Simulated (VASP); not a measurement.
# AlRh (Pm-3m) in VASP: relaxation of cell and atoms with LDA

Aim: the relaxation of cell and atoms of AlRh with LDA.

All numbers are computed with VASP 6.6.1; they aren't measurements. Logs are shortened: lines on timing, memory, paths and dates and some standing lists are left out, and cuts for length are marked.

### Step 1. The cell of the first run

Symmetry: Pm-3m, No. 221, cubic system. Conventional cell: a = 2.977 Å, b = 2.977 Å, c = 2.977 Å, α = 90.00°, β = 90.00°, γ = 90.00°. Within 3.4 Å of Al (site symmetry m-3m) lie 8 Rh at 2.58 Å and 6 Al at 2.98 Å. Within 3.4 Å of Rh (site symmetry m-3m) lie 8 Al at 2.58 Å and 6 Rh at 2.98 Å.

### Step 2. Relaxation of cell and atoms, LDA

The input, INCAR:

```
PREC = Accurate
ENCUT = 500
EDIFF = 1E-7
ISMEAR = 0
SIGMA = 0.1
LREAL = False
LASPH = True
NELM = 120
ALGO = Normal
ISIF = 3
LWAVE = False
LCHARG = False
IBRION = 2
NSW = 60
EDIFFG = -0.03
GGA_COMPAT = False
NELMIN = 4
```

The input, KPOINTS:

```
Automatic mesh
0
Gamma
  9 9 9
```

The input, POSCAR:

```
AlRh
1.0
    2.9773200000      0.0000000000      0.0000000000
    0.0000000000      2.9773200000      0.0000000000
    0.0000000000      0.0000000000      2.9773200000
Al Rh
1 1
Direct
    0.0000000000      0.0000000000      0.0000000000
    0.5000000000      0.5000000000      0.5000000000
```

Potentials or basis: VASP PAW LDA potentials, release 64 (Al, Rh_pv).

Run with:

```
$ cat potpaw_LDA.64/Al/POTCAR potpaw_LDA.64/Rh_pv/POTCAR > POTCAR
$ mpirun -np 1 vasp_std > vasp.out
```

OUTCAR:

```text
PREC = Accurate
   ENCUT = 500
   EDIFF = 1E-7
   ISMEAR = 0
   LREAL = False
   LASPH = True
   NELM = 120
   ISIF = 3
   IBRION = 2
   NSW = 60
   EDIFFG = -0.03
   NELMIN = 4

 ion  position               nearest neighbor table
   1  0.000  0.000  0.000-   2 2.58   2 2.58   2 2.58   2 2.58   2 2.58   2 2.58   2 2.58   2 2.58

   2  0.500  0.500  0.500-   1 2.58   1 2.58   1 2.58   1 2.58   1 2.58   1 2.58   1 2.58   1 2.58

  LATTYP: Found a simple cubic cell.
 ALAT       =     2.9773200000

  Lattice vectors:

 A1 = (   2.9773200000,   0.0000000000,   0.0000000000)
 A2 = (   0.0000000000,   2.9773200000,   0.0000000000)
 A3 = (   0.0000000000,   0.0000000000,   2.9773200000)

Analysis of symmetry for initial positions (statically):
=====================================================================
 Subroutine PRICEL returns:
 Original cell was already a primitive cell.

 Routine SETGRP: Setting up the symmetry group for a
 simple cubic supercell.

 Subroutine GETGRP returns: Found 48 space group operations
 (whereof 48 operations were pure point group operations)
 out of a pool of 48 trial point group operations.

The static configuration has the point symmetry O_h .

Analysis of symmetry for dynamics (positions and initial velocities):
=====================================================================
 Subroutine PRICEL returns:
 Original cell was already a primitive cell.

 Routine SETGRP: Setting up the symmetry group for a
 simple cubic supercell.

 Subroutine GETGRP returns: Found 48 space group operations
 (whereof 48 operations were pure point group operations)
 out of a pool of 48 trial point group operations.

The dynamic configuration has the point symmetry O_h .

 Subroutine INISYM returns: Found 48 space group operations
 (whereof 48 operations are pure point group operations),
 and found     1 'primitive' translations

----------------------------------------------------------------------------------------

                                     Primitive cell

  volume of cell :      26.3923

  direct lattice vectors                    reciprocal lattice vectors
     2.977320000  0.000000000  0.000000000     0.335872530  0.000000000  0.000000000
     0.000000000  2.977320000  0.000000000     0.000000000  0.335872530  0.000000000
     0.000000000  0.000000000  2.977320000     0.000000000  0.000000000  0.335872530

  length of vectors
     2.977320000  2.977320000  2.977320000     0.335872530  0.335872530  0.335872530

  position of ions in fractional coordinates (direct lattice)
     0.000000000  0.000000000  0.000000000
     0.500000000  0.500000000  0.500000000

[... 101 lines left out ...]
   GGA     = CA    functional components
   LHFCALC =     F    Hartree Fock is set to
   AEXX    =    0.0000 exact exchange contribution
   IVDW    =     0    specifies the selected vdW correction
   LEPSILON=     F    determine dielectric tensor
   LRPA    =     F    only Hartree local field effects (RPA)
 conjugate gradient relaxation of ions
 non-spin polarized calculation
 Gauss-broadening in eV      SIGMA  =   0.10
  energy-cutoff  :      500.00
  volume of cell :       26.39
 maximum number of plane-waves:       691
 NGX is ok and might be reduce to    24

--------------------------------------- Ionic step        1  -------------------------------------------

 number of electron      17.9999996 magnetization

 Free energy of the ion-electron system (eV)
  ---------------------------------------------------
  ext. energy  EPLUGINS =         0.00000000
  ---------------------------------------------------
  free energy    TOTEN  =       -15.09703496 eV

  energy without entropy =      -15.09573755  energy(sigma->0) =      -15.09638626

------------------------ aborting loop because EDIFF is reached ----------------------------------------

  FORCE on cell =-STRESS in cart. coord.  units (eV):
  Direction    XX          YY          ZZ          XY          YZ          ZX
  --------------------------------------------------------------------------------------
  -------------------------------------------------------------------------------------
  Total       -0.9274223     -0.9274223     -0.9274223      0.0000000      0.0000000     -0.0000000
  in kB      -56.3004133    -56.3004133    -56.3004133      0.0000000      0.0000000     -0.0000000
  external PRESSURE =     -56.3004133 kB  Pullay stress =       0.0000000 kB
[... 59 lines left out ...]
--------------------------------------- Ionic step        3  -------------------------------------------

 number of electron      18.0000003 magnetization

 Free energy of the ion-electron system (eV)
  ---------------------------------------------------
  ext. energy  EPLUGINS =         0.00000000
  ---------------------------------------------------
  free energy    TOTEN  =       -15.10946961 eV

  energy without entropy =      -15.10822283  energy(sigma->0) =      -15.10884622

 E-fermi :  11.7908     XC(G=0): -13.0253

 val. band max:       11.7229030338   @ k =   0.4444   0.4444   0.1111
 cond. band min:      11.9813198064   @ k =   0.4444   0.3333   0.0000
 fundamental gap:      0.2584167726
 Fermi energy:        11.7908041414

 k-point     1 :       0.0000    0.0000    0.0000
  band No.  band energies     occupation
      1     -34.7301      2.00000
      2     -34.7301      2.00000
      3     -34.7301      2.00000
      4       0.8245      2.00000
      5       6.6795      2.00000
      6       6.6795      2.00000
      7      10.1034      2.00000
      8      10.1034      2.00000
      9      10.1034      2.00000
     10      16.9432      0.00000
     11      16.9432      0.00000
     12      16.9432      0.00000
     13      21.6150      0.00000
[... 354 lines left out ...]
  band No.  band energies     occupation
      1     -34.8756      2.00000
      2     -34.8360      2.00000
      3     -34.7245      2.00000
      4       4.6944      2.00000
      5       6.6472      2.00000
      6       7.8221      2.00000
      7       8.2874      2.00000
      8       9.3612      2.00000
      9       9.9416      2.00000
     10      12.2131      0.00000
     11      16.4097      0.00000
     12      17.6636      0.00000
     13      20.4598      0.00000

 [... further k-points ...]

------------------------ aborting loop because EDIFF is reached ----------------------------------------

  FORCE on cell =-STRESS in cart. coord.  units (eV):
  Direction    XX          YY          ZZ          XY          YZ          ZX
  --------------------------------------------------------------------------------------
  -------------------------------------------------------------------------------------
  Total       -0.0108285     -0.0108285     -0.0108285      0.0000000      0.0000000     -0.0000000
  in kB       -0.6748208     -0.6748208     -0.6748208      0.0000000      0.0000000     -0.0000000
  external PRESSURE =      -0.6748208 kB  Pullay stress =       0.0000000 kB
[... 17 lines left out ...]
  FREE ENERGIE OF THE ION-ELECTRON SYSTEM (eV)
  ---------------------------------------------------
  free  energy   TOTEN  =       -15.1094696061 eV

  energy  without entropy=      -15.1082228277  energy(sigma->0) =      -15.10884622

 reached required accuracy - stopping structural energy minimisation
```

OSZICAR:

```text
N       E                     dE             d eps       ncg     rms          rms(c)
DAV:   1     0.128666047796E+03    0.12867E+03   -0.10592E+04   958   0.133E+03
[... 27 lines left out ...]
DAV:   3    -0.151133140597E+02    0.11955E+00   -0.34224E-01   955   0.734E+00    0.751E-01
DAV:   4    -0.151095493719E+02    0.37647E-02   -0.10217E-02   930   0.767E-01    0.297E-01
DAV:   5    -0.151094288463E+02    0.12053E-03   -0.15940E-03  1035   0.407E-01    0.720E-02
DAV:   6    -0.151094693327E+02   -0.40486E-04   -0.11298E-04   998   0.130E-01    0.919E-03
DAV:   7    -0.151094698229E+02   -0.49020E-06   -0.66504E-06  1010   0.293E-02    0.517E-03
DAV:   8    -0.151094696094E+02    0.21351E-06   -0.47505E-07   945   0.826E-03    0.828E-04
DAV:   9    -0.151094696061E+02    0.32937E-08   -0.14803E-08   490   0.104E-03
   3 F= -.15109470E+02 E0= -.15108846E+02  d E =-.124346E-01
```

CONTCAR:

```text
AlRh
   1.00000000000000
     2.9514132036011369    0.0000000000000000   -0.0000000000000000
     0.0000000000000000    2.9514132036011369   -0.0000000000000000
     0.0000000000000000    0.0000000000000000    2.9514132036011369
  Al              Rh
     1     1
Direct
     0.0000000000000000    0.0000000000000000    0.0000000000000000
     0.5000000000000000    0.5000000000000000    0.5000000000000000

  0.00000000E+00  0.00000000E+00  0.00000000E+00
  0.00000000E+00  0.00000000E+00  0.00000000E+00
```

Run time: 19 s. Hardware: 1 thread of Intel Xeon (Emerald Rapids), shared host; peak memory 0.14 GiB.

What came out:

```
Free energy                           : -15.1095 eV
Relaxed volume                        : 12.85 Å³/atom
Relaxed cell                          : a = 2.951 Å, b = 2.951 Å, c = 2.951 Å, α = 90.00°, β = 90.00°, γ = 90.00°
Space group after relaxing (to 0.1 Å) : Pm-3m (No. 221)
Energy gained by relaxing             : 6.2 meV/atom
Ionic steps                           : 3
Pressure after relaxing               : -0.1 GPa
Band gap on the k mesh                : zero (bands 9 and 10 overlap by 2.01 eV)
```

Step by step:
```csv
step,energy change (eV),largest force (eV/Å),pressure (GPa),volume (Å³)
1,0.0000,0.0000,-5.63,26.39
2,0.0196,0.0000,10.22,24.66
3,-0.0124,0.0000,-0.07,25.71
```

Final structure:
```
Al Rh
1.0
     2.95141    0.00000    0.00000
     0.00000    2.95141    0.00000
     0.00000    0.00000    2.95141
Al Rh
1 1
Cartesian
  0.0000 0.0000 0.0000
  1.4757 1.4757 1.4757
```

The gap in the log of VASP goes by the Fermi energy; the results here count the filled bands.